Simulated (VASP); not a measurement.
The system is In4Ru.

```xyz
5
Lattice="4.7583 0.0000 0.0000 0.0000 4.7583 0.0000 0.0000 0.0000 4.7583" Properties=species:S:1:pos:R:3 pbc="T T T"
In    2.3791    2.3791    2.3791
In    0.0000    2.3791    2.3791
In    2.3791    0.0000    2.3791
In    2.3791    2.3791    0.0000
Ru    0.0000    0.0000    0.0000
```

The cell was generated, and may not be a known phase.

- Program: VASP 6.6.1
- Task: relaxation of cell and atoms
- Functional: PBE
- Potentials or basis: VASP PAW PBE potentials, release 64 (In_d, Ru_sv)
- Cutoff: 560 eV
- k mesh: 4 × 4 × 4
- Occupations: gaussian, width 0.2 eV
- Spin: no spin polarisation

At the start: pressure 32.0 GPa; volume 21.55 Å³/atom.

Problem. How do energy, volume and symmetry change on relaxing?

Solution. Over 4 steps the energy falls by 680.4 meV/atom and the volume is 31.69 Å³/atom (+47.1 %); space group Pm-3m (No. 221, to 0.1 Å) before and after.

The path:
```
step  energy change (eV)  largest force (eV/Å)  pressure (GPa)  volume (Å³)
   1              0.0000                0.0000           32.00       107.73
   2             -2.9581                0.0000           -3.68       189.72
   3             -3.3988                0.0000            0.50       155.17
   4             -3.4019                0.0000           -0.18       158.44
```

Final structure:
```
CELL_PARAMETERS angstrom
5.41110 0.00000 0.00000
0.00000 5.41110 0.00000
0.00000 0.00000 5.41110
ATOMIC_POSITIONS crystal
In 0.50000 0.50000 0.50000
In 0.00000 0.50000 0.50000
In 0.50000 0.00000 0.50000
In 0.50000 0.50000 0.00000
Ru 0.00000 0.00000 0.00000
```

Caveat: the volume moved by over 15 % at a fixed basis, so the end points are rough.

Cost: the PBE cell relaxation behind this (5 atoms in its input) took 7 min of wall time on one MPI rank of Intel Xeon 6975P-C (Granite Rapids). The command was `mpirun -np 1 vasp_std > vasp.out`. The host was shared, so the time is rough.
